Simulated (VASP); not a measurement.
# Zn7O8 (a cell with a defect) in VASP: single point with PBE

Aim: the single point of Zn7O8 (a cell with a defect) with PBE.

Everything below comes from runs of VASP 6.6.1. Logs are shortened: lines on timing, memory, paths and dates and some standing lists are left out, and cuts for length are marked.

## Step 1: The cell of the first run

The cell holds a defect, 15 atoms: a = 5.293 Å, b = 6.559 Å, c = 6.559 Å, α = 120.00°, β = 90.00°, γ = 90.00°.

## Step 2: Single point, PBE, collinear spin (atoms taken out, then relaxed in part)

INCAR

```
PREC = Accurate
ENCUT = 520
EDIFF = 1E-6
ISMEAR = 0
SIGMA = 0.01
LREAL = False
LASPH = True
NELM = 200
ALGO = Normal
ISIF = 2
LWAVE = False
LCHARG = True
ISPIN = 2
MAGMOM = 0 0 0 0 0 0 0 0.5 0.5 0.5 0 0.5 0 0 0
LORBIT = 11
GGA = PE
LELF = True
LVHAR = True
NELECT = 134.0
NBANDS = 83
GGA_COMPAT = False
```

KPOINTS

```
Automatic mesh
0
Gamma
  3 3 3
```

POSCAR

```
Zn7O8
1.0
    0.0000000000      0.0000000000     -5.2932739833
    3.2794860218     -5.6802364126      0.0000000000
   -6.5589720437      0.0000000000      0.0000000000
Zn O
7 8
Direct
    0.5060538892      0.6597077551      0.3240382628
    0.5060976739      0.1716026877      0.8360581022
    0.5060521236      0.6595353083      0.8358406399
   -0.0084663816      0.3249519596      0.1708297808
   -0.0085383431      0.8412864066      0.1707576253
   -0.0084810030      0.3248534219      0.6544176986
    0.0018374486      0.8303575545      0.6653410715
    0.6275516716      0.3388334650      0.1569094628
    0.6275250358      0.8132397538      0.1567194987
    0.6275428188      0.3386894632      0.6822527781
    0.6222399882      0.8302997078      0.6653183872
    0.1046113255      0.1636797691      0.3319905931
    0.1234114898      0.6646938607      0.3339454959
    0.1234309339      0.1617419652      0.8310583261
    0.1234030381      0.6646080366      0.8309859934
```

Potentials or basis: VASP PAW PBE potentials, release 64 (Zn, O).

The run is started by

```sh
$ cat potpaw_PBE.64/Zn/POTCAR potpaw_PBE.64/O/POTCAR > POTCAR
$ mpirun -np 1 vasp_std > vasp.out
```

OUTCAR:

```text
PREC = Accurate
   ENCUT = 520
   EDIFF = 1E-6
   ISMEAR = 0
   LREAL = False
   LASPH = True
   NELM = 200
   ISIF = 2
   ISPIN = 2
   LORBIT = 11
   GGA = PE
   NELECT = 134.0

 ion  position               nearest neighbor table
   1  0.506  0.660  0.324-   9 1.93   8 1.93  13 2.03  11 2.03
   2  0.506  0.172  0.836-   8 1.93  10 1.93  14 2.03  11 2.03
   3  0.506  0.660  0.836-  10 1.93   9 1.93  15 2.03  11 2.03
   4  0.992  0.325  0.171-  12 1.93   8 1.93  13 2.05  14 2.05
   5  0.991  0.841  0.171-  12 1.93   9 1.93  15 2.05  13 2.05
   6  0.992  0.325  0.654-  12 1.93  10 1.93  15 2.05  14 2.05
   7  0.002  0.830  0.665-  14 1.99  15 1.99  13 1.99  11 2.01
   8  0.628  0.339  0.157-   2 1.93   4 1.93   1 1.93
   9  0.628  0.813  0.157-   5 1.93   1 1.93   3 1.93
  10  0.628  0.339  0.682-   6 1.93   3 1.93   2 1.93
  11  0.622  0.830  0.665-   7 2.01   1 2.03   3 2.03   2 2.03
  12  0.105  0.164  0.332-   5 1.93   6 1.93   4 1.93
  13  0.123  0.665  0.334-   7 1.99   1 2.03   4 2.05   5 2.05
  14  0.123  0.162  0.831-   7 1.99   2 2.03   6 2.05   4 2.05
  15  0.123  0.665  0.831-   7 1.99   3 2.03   6 2.05   5 2.05

  LATTYP: Found a hexagonal cell.
 ALAT       =     6.5589720437
 C/A-ratio  =     0.8070279837

  Lattice vectors:

 A1 = (   3.2794860218,  -5.6802364126,   0.0000000000)
 A2 = (  -6.5589720437,   0.0000000000,   0.0000000000)
 A3 = (   0.0000000000,   0.0000000000,  -5.2932739833)

Analysis of symmetry for initial positions (statically):
=====================================================================
 Subroutine PRICEL returns:
 Original cell was already a primitive cell.

 Routine SETGRP: Setting up the symmetry group for a
 hexagonal supercell.

 Subroutine GETGRP returns: Found  1 space group operations
 (whereof  1 operations were pure point group operations)
 out of a pool of 24 trial point group operations.

The static configuration has the point symmetry C_1 .

Analysis of symmetry for dynamics (positions and initial velocities):
=====================================================================
 Subroutine PRICEL returns:
 Original cell was already a primitive cell.

 Routine SETGRP: Setting up the symmetry group for a
 hexagonal supercell.

 Subroutine GETGRP returns: Found  1 space group operations
 (whereof  1 operations were pure point group operations)
[... 1339 lines left out ...]

 spin component 2

 k-point     1 :       0.0000    0.0000    0.0000
  band No.  band energies     occupation
      1     -17.5127      1.00000
      2     -16.9842      1.00000
      3     -16.9800      1.00000
      4     -16.9799      1.00000
      5     -16.3136      1.00000
      6     -16.1060      1.00000
[... 1137 lines left out ...]
     78       9.0055      0.00000
     79       9.2682      0.00000
 [bands above 79 left out]

------------------------ aborting loop because EDIFF is reached ----------------------------------------

  FORCE on cell =-STRESS in cart. coord.  units (eV):
  Direction    XX          YY          ZZ          XY          YZ          ZX
  --------------------------------------------------------------------------------------
  -------------------------------------------------------------------------------------
  Total       13.7029937     13.7035014     13.4821845     -0.0003815      0.0017389      0.0001075
  in kB      111.3267359    111.3308603    109.5328232     -0.0030994      0.0141272      0.0008731
  external PRESSURE =     110.7301398 kB  Pullay stress =       0.0000000 kB

 VOLUME and BASIS-vectors are now :
 -----------------------------------------------------------------------------
  energy-cutoff  :      520.00
  volume of cell :      197.21
      direct lattice vectors                 reciprocal lattice vectors
     0.000000000  0.000000000 -5.293273983     0.000000000  0.000000000 -0.188918995
     3.279486022 -5.680236413  0.000000000     0.000000000 -0.176049011  0.000000000
    -6.558972044  0.000000000  0.000000000    -0.152462915 -0.088024505  0.000000000

 POSITION                                       TOTAL-FORCE (eV/Angst)
 -----------------------------------------------------------------------------------
      0.03814     -3.74730     -2.67868        -0.031910     -0.017616      0.024667
     -4.92091     -0.97474     -2.67891         0.001063      0.036348      0.025286
     -3.31932     -3.74632     -2.67867         0.031726     -0.018490      0.024832
     -0.05479     -1.84580     -5.24846         0.021333     -0.011936     -0.025934
      1.63899     -4.77871     -5.24808        -0.000290      0.024568     -0.026457
     -3.22696     -1.84524     -5.24838        -0.021326     -0.012261     -0.026103
     -1.64081     -4.71663     -0.00973         0.000165      0.000138      0.007106
      0.08203     -1.92465     -3.32180        -0.056473      0.032960      0.025458
      1.63909     -4.61939     -3.32166         0.000251     -0.066366      0.025380
     -3.36415     -1.92384     -3.32176         0.056112      0.033344      0.025537
     -1.64085     -4.71630     -3.29369        -0.000067      0.000010      0.018674
     -1.64073     -0.92974     -0.55374        -0.000034     -0.000025     -0.086334
     -0.01048     -3.77562     -0.65325         0.018284      0.010541     -0.003919
     -4.92046     -0.91873     -0.65335        -0.000299     -0.021341     -0.003965
     -3.27084     -3.77513     -0.65321        -0.018535      0.010129     -0.004230
 -----------------------------------------------------------------------------------
    total drift:                                0.000354     -0.002764      0.008263

  FREE ENERGIE OF THE ION-ELECTRON SYSTEM (eV)
  ---------------------------------------------------
  free  energy   TOTEN  =       -64.3853989082 eV

  energy  without entropy=      -64.3853989082  energy(sigma->0) =      -64.38539891

 total charge

# of ion       s       p       d       tot
------------------------------------------
    1        0.481   0.508   9.912  10.901
    2        0.481   0.508   9.912  10.901
    3        0.481   0.508   9.912  10.901
    4        0.480   0.498   9.907  10.885
    5        0.480   0.498   9.907  10.885
    6        0.480   0.498   9.907  10.885
    7        0.474   0.491   9.905  10.870
    8        1.555   3.463   0.000   5.018
    9        1.555   3.463   0.000   5.018
   10        1.555   3.463   0.000   5.018
   11        1.553   3.456   0.000   5.009
   12        1.553   3.463   0.000   5.016
   13        1.554   3.455   0.000   5.009
   14        1.554   3.454   0.000   5.009
   15        1.554   3.454   0.000   5.009
--------------------------------------------------
tot         15.789  31.179  69.362 116.331

 magnetization (x)

# of ion       s       p       d       tot
------------------------------------------
    1        0.000   0.000   0.000   0.000
    2        0.000   0.000   0.000   0.000
    3        0.000   0.000   0.000   0.000
    4       -0.000  -0.000   0.000  -0.000
    5       -0.000  -0.000   0.000  -0.000
    6       -0.000  -0.000   0.000  -0.000
    7        0.000   0.000  -0.000   0.000
    8        0.000   0.000   0.000   0.000
    9        0.000   0.000   0.000   0.000
   10        0.000   0.000   0.000   0.000
   11        0.000  -0.000   0.000  -0.000
   12        0.000   0.000   0.000   0.000
   13        0.000  -0.000   0.000  -0.000
   14        0.000  -0.000   0.000  -0.000
   15        0.000  -0.000   0.000  -0.000
--------------------------------------------------
tot          0.000   0.000   0.000   0.000
```

Run time: 17 min. Hardware: 1 thread of Oxide Virtual Turin-like, shared host; peak memory 0.52 GiB.

Results:

| Quantity | Value |
| --- | --- |
| Free energy | -64.3854 eV |
| Largest force | 0.086 eV/Å |
| Net moment | 0.00 μB per cell |
| Valence electrons inside the program's atomic spheres | Zn 10.90, 10.88, 10.87 (each value once); O 5.02, 5.01 (each value once) |

Forces on the atoms (eV/Å):
```
Zn  -0.032 -0.018  0.025
Zn   0.001  0.036  0.025
Zn   0.032 -0.018  0.025
Zn   0.021 -0.012 -0.026
Zn   0.000  0.025 -0.026
Zn  -0.021 -0.012 -0.026
Zn   0.000  0.000  0.007
O   -0.056  0.033  0.025
O    0.000 -0.066  0.025
O    0.056  0.033  0.026
O    0.000  0.000  0.019
O    0.000  0.000 -0.086
O    0.018  0.011 -0.004
O    0.000 -0.021 -0.004
O   -0.019  0.010 -0.004
```

Caveat: the cell carries a net charge on a neutralising background, which shifts energy and pressure; the cell differs from its parent crystal (atoms taken out, then relaxed in part); the cell is charged against a uniform background, so pressure and absolute levels hang on convention.
